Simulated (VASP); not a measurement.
The system is LiCl.

```
Li Cl
1.0
     0.00000    2.73304    2.73304
     2.73304    0.00000    2.73304
     2.73304    2.73304    0.00000
Li Cl
1 1
Direct
  0.00000 0.00000 0.00000
  0.25000 0.25000 0.25000
```

Base run:

| Property | Result |
| --- | --- |
| Program | VASP 6.6.1 |
| Functional | PBE0 |
| Potentials or basis | VASP PAW PBE potentials, release 64 (Li_sv, Cl) |
| Cutoff | 520 eV |
| k mesh | 6 × 6 × 6 |
| Occupations | gaussian, width 0.01 eV |
| Spin | no spin polarisation |

Its results: band gap on the k mesh 8.12 eV.

The run is repeated on the same cell with these changes: functional from PBE0 to HSE06. What comes out?

Band gap on the k mesh 7.38 eV.

Caveats: the structure was generated, so it needn't be the stable form of LiCl.

Time and hardware: of two timed runs behind this (inputs of 2 atoms), the shorter needed 13 min of wall time and the longer 16 min, on one MPI rank of virtual AMD Turin. The hosts were shared with other jobs, which can slow a run.
